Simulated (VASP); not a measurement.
TiB2: electric field gradients with PBE

TiB2:

```
Ti B
1.0
     3.03008    0.00000    0.00000
    -1.51504    2.62413    0.00000
     0.00000    0.00000    3.21992
Ti B
1 2
Direct
  0.00000 0.00000 0.00000
  0.33333 0.66667 0.50000
  0.66667 0.33333 0.50000
```

| Item | Value |
| --- | --- |
| Program | VASP 6.6.1 |
| Task | electric field gradients |
| Functional | PBE |
| Potentials or basis | VASP PAW PBE potentials, release 64 (Ti_sv, B) |
| Cutoff | 420 eV |
| k mesh | 14 × 14 × 11 |
| Occupations | fermi-dirac, width 0.05 eV |
| Spin | no spin polarisation |
| Dipole correction | no |
| Further INCAR settings | ALGO = Normal; EDIFF = 1e-08; NBANDS = 16 |

```yaml
Pressure: 0.6 GPa
Band_gap_on_the_k_mesh: zero (bands 9 and 10 overlap by 0.64 eV)
Largest_electric_field_gradient_by_atom: Ti +17.5; B +4.5 V/Å²
```

Levels at points of the mesh, in eV from the Fermi level:
| k point | band 6 | band 7 | band 8 | band 9 | band 10 | band 11 | band 12 | band 13 |
| --- | --- | --- | --- | --- | --- | --- | --- | --- |
| (0.00, 0.00, 0.00) | -2.66 | -2.66 | -2.33 | -2.14 | 1.87 | 1.87 | 3.65 | 3.65 |
| (0.50, 0.00, 0.00) | -9.28 | -3.31 | -3.24 | -2.30 | 1.31 | 2.71 | 3.19 | 3.35 |

Electric field gradients, principal values (V/Å²):
| atom | least | middle | greatest (by size) |
| --- | --- | --- | --- |
| 1 Ti | -8.747 | -8.751 | 17.497 |
| 2 B | -2.253 | -2.253 | 4.505 |
| 3 B | -2.253 | -2.253 | 4.505 |

It took 44 s on 1 thread of Intel(R) Xeon(R) Processor (Emerald Rapids), on a shared host, peak memory 0.16 GiB.

Caveat: without QUAD_EFG the Cq values of the log hold for a quadrupole moment of 1 mb, not for the nuclei.
